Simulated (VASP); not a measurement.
Input of a VASP 6.6.1 run:

INCAR

```
PREC     = Accurate       # precision mode
ENCUT    = 600            # plane-wave cutoff, eV
EDIFF    = 1E-7           # SCF threshold, eV
ISMEAR   = 0              # smearing method
SIGMA    = 0.1            # smearing width, eV
LREAL    = False          # projectors in reciprocal space
LASPH    = True           # aspherical terms in the spheres
NELM     = 200            # most SCF steps
ALGO     = Normal         # electronic algorithm
ISIF     = 3              # what is computed and relaxed
LWAVE    = False          # write WAVECAR
LCHARG   = False          # write CHGCAR
GGA      = PE             # functional
IBRION   = 2              # ionic algorithm
NSW      = 90             # ionic steps
EDIFFG   = -0.04          # ionic threshold
GGA_COMPAT= False        
NELMIN   = 4            
LMAXMIX  = 6              # l up to which the mixer works
```

File KPOINTS:

```
regular mesh
0
Gamma
  4 4 4
```

File POSCAR:

```
NdAgO4
1.0
    2.4666634600     -4.3239633100      0.0000000000
    2.4666634600      4.3239633100      0.0000000000
    0.0000000000      0.0000000000      4.0342599400
Nd Ag O
1 1 4
Direct
    0.0000000000      0.0000000000      0.0000000000
    0.5000000000      0.5000000000      0.5000000000
    0.6692000000      0.3308000000      0.0000000000
    0.3308000000      0.6692000000      0.0000000000
    0.5000000000      0.0000000000      0.5000000000
    0.0000000000      0.5000000000      0.5000000000
```

Potentials or basis: VASP PAW PBE potentials, release 64 (Nd_3, Ag, O), 4f in core.

Launch:

```console
$ cat potpaw_PBE.64/Nd_3/POTCAR potpaw_PBE.64/Ag/POTCAR potpaw_PBE.64/O/POTCAR > POTCAR
$ mpirun -np 1 vasp_std > vasp.out
```

Q: What does it give for the relaxed cell?

A: a = 4.009 Å, b = 4.009 Å, c = 4.937 Å, α = 90.00°, β = 90.00°, γ = 97.57°.

Q: Predict the band gap on the k mesh.

A: Zero (bands 23 and 24 overlap by 0.50 eV).

Final structure:
```
Nd Ag O
1.0
     2.64118   -3.01541    0.00000
     2.64118    3.01541    0.00000
     0.00000    0.00000    4.93728
Nd Ag O
1 1 4
Cartesian
  2.6412 -3.0154 0.0000
  2.6412 0.0000 2.4686
  2.6412 -0.7235 0.0000
  2.6412 0.7235 0.0000
  1.3206 -1.5077 2.4686
  3.9618 -1.5077 2.4686
```

Caveat: the k points lie up to 0.40 Å⁻¹ apart in the final cell; a cell axis changed by over 15 % at a fixed basis, so the end point is rough; spin-orbit coupling is left out, which moves the levels of the heavy elements; the 4f electrons are frozen in the core, so they carry no moment and show no levels; the run has no spin polarisation. With open d or f shells a metallic result of PBE can be an artefact of self-interaction; +U or a hybrid may open a gap.

Cost: the PBE cell relaxation behind this (6 atoms in its input) took 30 min on one MPI rank of Intel Xeon 6975P-C (Granite Rapids). The host was shared with other jobs, which can slow a run.
